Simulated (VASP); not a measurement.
# Ru (Pm-3m) in VASP: a series of runs

Runs on Ru. Level: LDA. Tasks: single point.

All numbers are computed with VASP 6.6.1; they aren't measurements. Logs are shortened: lines on timing, memory, paths and dates and some standing lists are left out, and cuts for length are marked.

## Step 1: The cell of the first run

It takes space group Pm-3m (No. 221, cubic). Conventional cell: a = 2.464 Å, b = 2.464 Å, c = 2.464 Å, α = 90.00°, β = 90.00°, γ = 90.00°. Ru (site symmetry m-3m) has 6 Ru at 2.46 Å within 3.3 Å.

This isn't the form of Ru at room conditions, which is hcp.

## Step 2: Single point, LDA (14.97 Å³/atom)

INCAR reads:

```
ALGO     = Normal         # electronic algorithm
EDIFF    = 1E-6           # SCF threshold, eV
ENCUT    = 500            # plane-wave cutoff, eV
GGA      = CA             # functional
GGA_COMPAT= False        
ISIF     = 2              # what is computed and relaxed
ISMEAR   = -1             # smearing method
LASPH    = True           # aspherical terms in the spheres
LCHARG   = True           # write CHGCAR
LELF     = True           # ELF
LREAL    = False          # projectors in reciprocal space
LVHAR    = True         
LWAVE    = False          # write WAVECAR
NBANDS   = 13             # bands
NELM     = 120            # most SCF steps
PREC     = Accurate       # precision mode
SIGMA    = 0.1            # smearing width, eV
```

KPOINTS reads:

```
k-points
0
Gamma
  17 17 17
```

POSCAR reads:

```
Ru
1.0
    2.4643159239      0.0000000000      0.0000000000
    0.0000000000      2.4643159239      0.0000000000
    0.0000000000      0.0000000000      2.4643159239
Ru
1
Direct
    0.0000000000      0.0000000000      0.0000000000
```

Potentials or basis: VASP PAW LDA potentials, release 64 (Ru_pv).

Started as:

```
$ cat potpaw_LDA.64/Ru_pv/POTCAR > POTCAR
$ mpirun -np 1 vasp_std > vasp.out
```

OUTCAR:

```text
EDIFF = 1E-6
   ENCUT = 500
   GGA = CA
   ISIF = 2
   ISMEAR = -1
   LASPH = True
   LREAL = False
   NELM = 120
   PREC = Accurate

 ion  position               nearest neighbor table
   1  0.000  0.000  0.000-

  LATTYP: Found a simple cubic cell.
 ALAT       =     2.4643159239

  Lattice vectors:

 A1 = (   2.4643159239,   0.0000000000,   0.0000000000)
 A2 = (   0.0000000000,   2.4643159239,   0.0000000000)
 A3 = (   0.0000000000,   0.0000000000,   2.4643159239)

Analysis of symmetry for initial positions (statically):
=====================================================================
 Subroutine PRICEL returns:
 Original cell was already a primitive cell.

 Routine SETGRP: Setting up the symmetry group for a
 simple cubic supercell.

 Subroutine GETGRP returns: Found 48 space group operations
 (whereof 48 operations were pure point group operations)
 out of a pool of 48 trial point group operations.

The static configuration has the point symmetry O_h .

Analysis of symmetry for dynamics (positions and initial velocities):
=====================================================================
 Subroutine PRICEL returns:
 Original cell was already a primitive cell.

 Routine SETGRP: Setting up the symmetry group for a
 simple cubic supercell.

 Subroutine GETGRP returns: Found 48 space group operations
 (whereof 48 operations were pure point group operations)
 out of a pool of 48 trial point group operations.

The dynamic configuration has the point symmetry O_h .

 Subroutine INISYM returns: Found 48 space group operations
 (whereof 48 operations are pure point group operations),
 and found     1 'primitive' translations

----------------------------------------------------------------------------------------

                                     Primitive cell

  volume of cell :      14.9654

  direct lattice vectors                    reciprocal lattice vectors
     2.464315924  0.000000000  0.000000000     0.405792127  0.000000000  0.000000000
     0.000000000  2.464315924  0.000000000     0.000000000  0.405792127  0.000000000
     0.000000000  0.000000000  2.464315924     0.000000000  0.000000000  0.405792127

  length of vectors
     2.464315924  2.464315924  2.464315924     0.405792127  0.405792127  0.405792127

  position of ions in fractional coordinates (direct lattice)
     0.000000000  0.000000000  0.000000000

  ion indices of the primitive-cell ions
   primitive index   ion index
                 1           1

----------------------------------------------------------------------------------------

 KPOINTS: k-points

Automatic generation of k-mesh.
 Grid dimensions read from file:
 generate k-points for:   17   17   17

 Generating k-lattice:

  Cartesian coordinates                     Fractional coordinates (reciprocal lattice)
     0.023870125  0.000000000  0.000000000     0.058823529  0.000000000  0.000000000
     0.000000000  0.023870125  0.000000000     0.000000000  0.058823529  0.000000000
     0.000000000  0.000000000  0.023870125     0.000000000  0.000000000  0.058823529

  Length of vectors
     0.023870125  0.023870125  0.023870125

  Shift w.r.t. Gamma in fractional coordinates (k-lattice)
     0.000000000  0.000000000  0.000000000

 Subroutine IBZKPT returns following result:
 ===========================================

 Found    165 irreducible k-points:

 Following reciprocal coordinates:
            Coordinates               Weight
  0.000000  0.000000  0.000000      1.000000
  0.058824  0.000000  0.000000      6.000000
  0.117647  0.000000  0.000000      6.000000
  0.176471  0.000000  0.000000      6.000000
  0.235294  0.000000  0.000000      6.000000
  0.294118  0.000000  0.000000      6.000000
[... 16 lines left out ...]
  0.411765  0.117647  0.000000     24.000000
  0.470588  0.117647  0.000000     24.000000
 [... further k-points ...]
   k-points           NKPTS =    165   k-points in BZ     NKDIM =    165   number of bands    NBANDS=     13
   number of dos      NEDOS =    301   number of ions     NIONS =      1
   total plane-waves  NPLWV =   5832
   dimension x,y,z NGX =    18 NGY =   18 NGZ =   18
   dimension x,y,z NGXF=    36 NGYF=   36 NGZF=   36
   ions per type =               1
   NGX,Y,Z   is equivalent  to a cutoff of  12.14, 12.14, 12.14 a.u.
   NGXF,Y,Z  is equivalent  to a cutoff of  24.29, 24.29, 24.29 a.u.
 SYSTEM =  unknown system
   PREC   = accura    normal or accurate (medium, high low for compatibility)
   ISTART =      0    job   : 0-new  1-cont  2-samecut
   ICHARG =      2    charge: 1-file 2-atom 10-const
   ISPIN  =      1    spin polarized calculation?
   LNONCOLLINEAR =      F non collinear calculations
   LSORBIT =      F    spin-orbit coupling
   LASPH  =      T    aspherical Exc in radial PAW
   ENCUT  =  500.0 eV  36.75 Ry    6.06 a.u.   4.49  4.49  4.49*2*pi/ulx,y,z
   NELM   =    120;   NELMIN=  2; NELMDL= -5     # of ELM steps
   EDIFF  = 0.1E-05   stopping-criterion for ELM
   LREAL  =      F    real-space projection
   EDIFFG = 0.1E-04   stopping-criterion for IOM
   NSW    =      0    number of steps for IOM
   IBRION =     -1    ionic relax: 0-MD 1-quasi-New 2-CG
   NFREE  =      0    steps in history (QN), initial steepest desc. (CG)
   ISIF   =      2    stress and relaxation
   ISYM   =      2    0-nonsym 1-usesym 2-fastsym
   POTIM  = 0.5000    time-step for ionic-motion
   TEBEG  =    0.0;   TEEND  =   0.0 temperature during run
   PSTRESS=    0.0 pullay stress
   NELECT =      14.0000    total number of electrons
   NUPDOWN=      -1.0000    fix difference up-down
   EMIN   =  10.00;   EMAX   =-10.00  energy-range for DOS
   EFERMI =   0.00;   METHOD = LEGACY
   ISMEAR =    -1;   SIGMA  =   0.10  broadening in eV -4-tet -1-fermi 0-gaus
   EFERMI_NEDOS =   21; number of points for ismear=-14 and -15
   IALGO  =     38    algorithm
   IMIX   =      4    mixing-type and parameters
     AMIX     =   0.40;   BMIX     =  1.00
     AMIX_MAG =   1.60;   BMIX_MAG =  1.00
  volume/ion in A,a.u.               =      14.97       100.99
  Fermi-wavevector in a.u.,A,eV,Ry     =   1.601110  3.025659 34.879252  2.563553
  Thomas-Fermi vector in A             =   2.698140
   LORBIT       =      0    0 simple, 1 ext, 2 COOP (PROOUT), +10 PAW based schemes
   GGA     = CA    functional components
   LHFCALC =     F    Hartree Fock is set to
   AEXX    =    0.0000 exact exchange contribution
   IVDW    =     0    specifies the selected vdW correction
   LEPSILON=     F    determine dielectric tensor
   LRPA    =     F    only Hartree local field effects (RPA)
 non-spin polarized calculation
  energy-cutoff  :      500.00
  volume of cell :       14.97
 maximum number of plane-waves:       392
 NGX is ok and might be reduce to    18

 number of electron      14.0000002 magnetization

 Free energy of the ion-electron system (eV)
  ---------------------------------------------------
  ext. energy  EPLUGINS =         0.00000000
  ---------------------------------------------------
  free energy    TOTEN  =        -9.49417417 eV

  energy without entropy =       -9.44679043  energy(sigma->0) =       -9.47048230

 E-fermi :  11.2598     XC(G=0): -13.6322

 val. band max:       11.2570385713   @ k =   0.3529   0.2941   0.1176
 cond. band min:      11.2632621922   @ k =   0.2941   0.2353   0.0000
 fundamental gap:      0.0062236209
 Fermi energy:        11.2597810035

 k-point     1 :       0.0000    0.0000    0.0000
  band No.  band energies     occupation
      1     -30.9727      2.00000
      2     -30.9727      2.00000
      3     -30.9727      2.00000
      4       3.7514      2.00000
      5       5.4867      2.00000
      6       5.4867      2.00000
      7      13.0466      0.00000
      8      13.0466      0.00000
      9      13.0466      0.00000
     10      21.6636      0.00000
     11      28.2231      0.00000
     12      28.2231      0.00000
     13      28.2231      0.00000

 k-point     2 :       0.0588    0.0000    0.0000
  band No.  band energies     occupation
      1     -31.0181      2.00000
      2     -30.9689      2.00000
      3     -30.9689      2.00000
      4       3.8636      2.00000
      5       5.5120      2.00000
      6       5.6049      2.00000
      7      12.9222      0.00000
      8      12.9222      0.00000
      9      13.0559      0.00000
     10      21.6637      0.00000
     11      27.5627      0.00000
     12      28.4343      0.00000
     13      28.4343      0.00000

 k-point     3 :       0.1176    0.0000    0.0000
  band No.  band energies     occupation
      1     -31.1468      2.00000
      2     -30.9579      2.00000
      3     -30.9579      2.00000
      4       4.1679      2.00000
      5       5.5849      2.00000
      6       5.9735      2.00000
      7      12.5812      0.00000
      8      12.5812      0.00000
      9      13.0829      0.00000
     10      21.6635      0.00000
     11      26.0818      0.00000
     12      29.0299      0.00000
     13      29.0299      0.00000

 k-point     4 :       0.1765    0.0000    0.0000
  band No.  band energies     occupation
      1     -31.3390      2.00000
      2     -30.9412      2.00000
      3     -30.9412      2.00000
      4       4.5868      2.00000
      5       5.6978      2.00000
      6       6.6161      2.00000
      7      12.1012      0.00044
      8      12.1012      0.00044
      9      13.1240      0.00000
     10      21.6632      0.00000
     11      24.3908      0.00000
     12      29.9159      0.00000
     13      29.9159      0.00000

 k-point     5 :       0.2353    0.0000    0.0000
  band No.  band energies     occupation
      1     -31.5659      2.00000
      2     -30.9210      2.00000
      3     -30.9210      2.00000
      4       5.0490      2.00000
      5       5.8377      2.00000
      6       7.5096      2.00000
      7      11.5708      0.08539
      8      11.5708      0.08539
      9      13.1740      0.00000
     10      21.6622      0.00000
     11      22.7707      0.00000
     12      30.9448      0.00000
     13      30.9807      0.00000
[... 257 lines left out ...]
 k-point    22 :       0.3529    0.1176    0.0000
  band No.  band energies     occupation
      1     -31.9770      2.00000
      2     -31.0485      2.00000
      3     -30.8670      2.00000
      4       6.1536      2.00000
      5       6.6930      2.00000
      6       8.7163      2.00000
      7      10.7081      1.99199
      8      11.3121      0.74419
      9      12.8610      0.00000
     10      20.6081      0.00000
     11      21.6656      0.00000
     12      28.7360      0.00000
     13      30.8869      0.00000

 k-point    23 :       0.4118    0.1176    0.0000
  band No.  band energies     occupation
      1     -32.1259      2.00000
      2     -31.0332      2.00000
      3     -30.8528      2.00000
      4       6.3779      2.00000
      5       6.9657      2.00000
      6       8.6109      2.00000
      7      10.4106      1.99959
      8      12.0433      0.00079
      9      12.9029      0.00000
     10      19.6754      0.00000
     11      21.6648      0.00000
     12      28.3824      0.00000
     13      31.3505      0.00000

 k-point    24 :       0.4706    0.1176    0.0000
  band No.  band energies     occupation
      1     -32.2049      2.00000
      2     -31.0250      2.00000
      3     -30.8452      2.00000
      4       6.4810      2.00000
      5       7.1802      2.00000
      6       8.4433      2.00000
      7      10.2561      1.99991
      8      12.5804      0.00000
      9      12.9256      0.00000
     10      19.1590      0.00000
     11      21.6646      0.00000
     12      28.1386      0.00000
     13      31.8385      0.00000

 [... further k-points ...]

------------------------ aborting loop because EDIFF is reached ----------------------------------------

  FORCE on cell =-STRESS in cart. coord.  units (eV):
  Direction    XX          YY          ZZ          XY          YZ          ZX
  --------------------------------------------------------------------------------------
  -------------------------------------------------------------------------------------
  Total        0.0895335      0.0895335      0.0895335     -0.0000000      0.0000000     -0.0000000
  in kB        9.5853246      9.5853246      9.5853246     -0.0000000      0.0000000     -0.0000000
  external PRESSURE =       9.5853246 kB  Pullay stress =       0.0000000 kB

 VOLUME and BASIS-vectors are now :
 -----------------------------------------------------------------------------
  energy-cutoff  :      500.00
  volume of cell :       14.97
      direct lattice vectors                 reciprocal lattice vectors
     2.464315924  0.000000000  0.000000000     0.405792127  0.000000000  0.000000000
     0.000000000  2.464315924  0.000000000     0.000000000  0.405792127  0.000000000
     0.000000000  0.000000000  2.464315924     0.000000000  0.000000000  0.405792127

 POSITION                                       TOTAL-FORCE (eV/Angst)
 -----------------------------------------------------------------------------------
      0.00000      0.00000      0.00000         0.000000      0.000000      0.000000
 -----------------------------------------------------------------------------------
    total drift:                               -0.000000      0.000000      0.000000

  FREE ENERGIE OF THE ION-ELECTRON SYSTEM (eV)
  ---------------------------------------------------
  free  energy   TOTEN  =        -9.4941741670 eV

  energy  without entropy=       -9.4467904288  energy(sigma->0) =       -9.47048230
```

Wall time 11 s (1 thread of Intel Xeon 8481C, shared host); peak memory 0.13 GiB.

What came out:

| Item | Value |
| --- | --- |
| Free energy | -9.4942 eV |
| Pressure | 1.0 GPa |
| Band gap on the k mesh | zero (bands 7 and 8 overlap by 4.99 eV) |

Levels at points of the mesh, in eV from the Fermi level:
| k point | band 5 | band 6 | band 7 | band 8 | band 9 | band 10 |
| --- | --- | --- | --- | --- | --- | --- |
| (0.00, 0.00, 0.00) | -5.77 | -5.77 | 1.79 | 1.79 | 1.79 | 10.40 |

## Step 3: Single point, LDA

This run uses another cell than the first one, of 5.99 Å³/atom.

INCAR reads:

```
  PREC = Accurate
  ENCUT = 500
  EDIFF = 1E-6
  ISMEAR = -1
  SIGMA = 0.1
  LREAL = F
  LASPH = T
  NELM = 120
  ALGO = Normal
  ISIF = 2
  LWAVE = F
  LCHARG = F
  GGA = CA
  NBANDS = 13
  GGA_COMPAT = F
```

KPOINTS reads:

```
regular mesh
0
Gamma
  17 17 17
```

POSCAR reads:

```
Ru
1.0
    1.8157234973      0.0000000000      0.0000000000
    0.0000000000      1.8157234973      0.0000000000
    0.0000000000      0.0000000000      1.8157234973
Ru
1
Direct
    0.0000000000      0.0000000000      0.0000000000
```

Potentials or basis: VASP PAW LDA potentials, release 64 (Ru_pv).

Started as:

```
$ cat potpaw_LDA.64/Ru_pv/POTCAR > POTCAR
$ mpirun -np 1 vasp_std > vasp.out
```

Run time: 5.3 s. Hardware: 1 thread of Intel Xeon 8481C, shared host; peak memory 0.12 GiB.

The run converged, but its numbers aren't listed here, since they failed a check.

Caveat: atoms lie so close that the PAW spheres overlap strongly, which falsifies energies and pressures; the cell stands under pressure.

## Step 4: Single point, LDA (11.22 Å³/atom)

This run uses another cell than the first one, of 11.22 Å³/atom.

INCAR reads:

```
ALGO = Normal
EDIFF = 1E-6
ENCUT = 500
GGA_COMPAT = False
ISIF = 2
ISMEAR = -1
LASPH = True
LCHARG = True
LELF = True
LREAL = False
LVHAR = True
LWAVE = False
NBANDS = 13
NELM = 120
PREC = Accurate
SIGMA = 0.1
```

KPOINTS reads:

```
k-points
0
Gamma
  17 17 17
```

POSCAR reads:

```
Ru
1.0
    2.2389796063      0.0000000000      0.0000000000
    0.0000000000      2.2389796063      0.0000000000
    0.0000000000      0.0000000000      2.2389796063
Ru
1
Direct
    0.0000000000      0.0000000000      0.0000000000
```

Started as:

```
$ cat potpaw_LDA.64/Ru_pv/POTCAR > POTCAR
$ mpirun -np 1 vasp_std > vasp.out
```

It took 8.2 s on 1 thread of Intel Xeon 8481C, shared host; peak memory 0.13 GiB.

It converged, with:

| Quantity | Value |
| --- | --- |
| Free energy | -8.1385 eV |
| Pressure | 149.8 GPa |
| Band gap on the k mesh | zero (bands 7 and 8 overlap by 7.90 eV) |

Levels at points of the mesh, in eV from the Fermi level:
```csv
k point,band 5,band 6,band 7,band 8,band 9,band 10
"(0.00, 0.00, 0.00)",-8.52,-8.52,2.75,2.75,2.75,10.17
```

Caveat: the cell stands under pressure.

The gap in the log of VASP goes by the Fermi energy; the results here count the filled bands.